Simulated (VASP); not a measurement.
# Si3N4: single point with PBE

The system is Si3N4.

```
Si N
1.0
     7.66339    0.00000    0.00000
    -3.83169    6.63669    0.00000
     0.00000    0.00000    5.85228
Si N
12 16
Cartesian
  -1.3849 5.4817 2.1931
  2.2227 1.5378 0.7394
  4.0523 3.9370 0.7380
  -0.2206 2.6997 2.1882
  1.6090 5.0989 2.1867
  5.2166 1.1550 0.7330
  -1.3849 5.4817 5.1193
  2.2227 1.5378 3.6656
  4.0523 3.9370 3.6641
  -0.2206 2.6997 5.1143
  1.6090 5.0989 5.1128
  5.2166 1.1550 3.6592
  0.0024 4.4282 2.1738
  3.8293 2.2085 0.7523
  4.8665 4.4404 2.2015
  -1.4228 6.4396 0.7323
  2.4549 4.6461 0.7247
  1.3768 1.9906 2.2014
  -1.0348 2.1963 0.7246
  5.2545 0.1971 2.1938
  0.0024 4.4282 5.0999
  3.8293 2.2085 3.6785
  4.8665 4.4404 5.1276
  -1.4228 6.4396 3.6585
  2.4549 4.6461 3.6508
  1.3768 1.9906 5.1276
  -1.0348 2.1963 3.6508
  5.2545 0.1971 5.1199
```

* Program: VASP 6.6.1
* Task: single point
* Functional: PBE
* Potentials or basis: VASP PAW PBE potentials, release 64 (Si, N)
* Cutoff: 600 eV
* k mesh: 1 × 1 × 1, shifted
* Occupations: fermi-dirac, width 0.01 eV
* Spin: no spin polarisation
* Dipole correction: no
* Further INCAR settings: ALGO = Normal; EDIFF = 1e-06; NBANDS = 84

```json
{
 "Pressure": "-0.4 GPa",
 "Largest force": "0.142 eV/Å",
 "Band gap on the k mesh": "5.31 eV"
}
```

Forces in eV/Å, atoms in the order of the input:
```
Si  -0.089 -0.103  0.039
Si  -0.040  0.092 -0.025
Si   0.028 -0.009 -0.009
Si  -0.028  0.009  0.009
Si   0.040 -0.092  0.025
Si   0.089  0.103 -0.039
Si  -0.089 -0.103  0.039
Si  -0.040  0.092 -0.025
Si   0.028 -0.009 -0.009
Si  -0.028  0.009  0.009
Si   0.040 -0.092  0.025
Si   0.089  0.103 -0.039
N   -0.031  0.000  0.090
N    0.031  0.000 -0.090
N    0.091  0.095 -0.047
N    0.024 -0.089 -0.034
N   -0.033  0.013  0.030
N    0.033 -0.013 -0.030
N   -0.091 -0.095  0.047
N   -0.024  0.089  0.034
N   -0.031  0.000  0.090
N    0.031  0.000 -0.090
N    0.091  0.095 -0.047
N    0.024 -0.089 -0.034
N   -0.033  0.013  0.030
N    0.033 -0.013 -0.030
N   -0.091 -0.095  0.047
N   -0.024  0.089  0.034
```

Stress tensor (GPa, compression positive):
```
-0.09 -0.18 -0.11
-0.18  0.35 -0.11
-0.11 -0.11 -1.31
```

Levels at points of the mesh, in eV from the valence-band top:
| k point | band 60 | band 61 | band 62 | band 63 | band 64 | band 65 | band 66 | band 67 | band 68 | band 69 |
| --- | --- | --- | --- | --- | --- | --- | --- | --- | --- | --- |
| (0.25, 0.25, 0.25) | -0.66 | -0.54 | -0.29 | -0.22 | 0.00 | 5.34 | 5.65 | 5.74 | 5.98 | 6.01 |

Wall time 9.5 min on 1 thread of Intel Xeon 8259CL (shared host), peak memory 0.51 GiB.

Caveat: a shifted mesh leaves out Γ, where band edges can lie. A k mesh can miss the band edges.
